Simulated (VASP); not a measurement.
RaF2:

```
CELL_PARAMETERS angstrom
0.00000 3.18400 3.18400
3.18400 0.00000 3.18400
3.18400 3.18400 0.00000
ATOMIC_POSITIONS crystal
Ra 0.00000 0.00000 0.00000
F 0.75000 0.75000 0.75000
F 0.25000 0.25000 0.25000
```

| Item | Value |
| --- | --- |
| Program | VASP 6.6.1 |
| Task | single point |
| Functional | PBE |
| Potentials or basis | VASP PAW PBE potentials, release 64 (Ra_sv, F) |
| Cutoff | 520 eV |
| k mesh | 7 × 7 × 7 |
| Occupations | fermi-dirac, width 0.05 eV |
| Spin | no spin polarisation |

On this cell: pressure 1.8 GPa; largest force zero by symmetry; band gap on the k mesh 6.08 eV (least direct gap 6.22 eV).

The same run follows on a disturbed copy (atoms moved at random):

```
Ra F
1.0
     0.00000    3.18400    3.18400
     3.18400    0.00000    3.18400
     3.18400    3.18400    0.00000
Ra F
1 2
Direct
  0.00467 0.99784 0.99330
  0.75333 0.74840 0.75717
  0.25384 0.24842 0.24694
```

Problem. What changes?

Solution. The energy moves by +1.5 meV/atom; pressure 1.8 GPa; largest force 0.150 eV/Å; band gap on the k mesh 6.07 eV (least direct gap 6.19 eV).

Forces in eV/Å, atoms in the order of the input:
```
Ra   0.103  0.084  0.005
F   -0.112 -0.100 -0.006
F    0.010  0.016  0.001
```

Stress tensor (GPa, compression positive):
```
1.83 0.02 0.22
0.02 1.83 0.23
0.22 0.23 1.84
```

Caveats: spin-orbit coupling is left out, which moves the levels of the heavy elements; an odd mesh through Γ misses points on the zone boundary, where band edges can lie (at least some runs).

Time and hardware: of two timed runs behind this (PBE single point; inputs of 3 atoms), the shorter took 34 s of wall time and the longer 4 min, on one MPI rank of Intel Xeon Platinum 8488C (Sapphire Rapids). Launch command: `mpirun -np 1 vasp_std > vasp.out`. The hosts were shared with other jobs, which can slow a run.
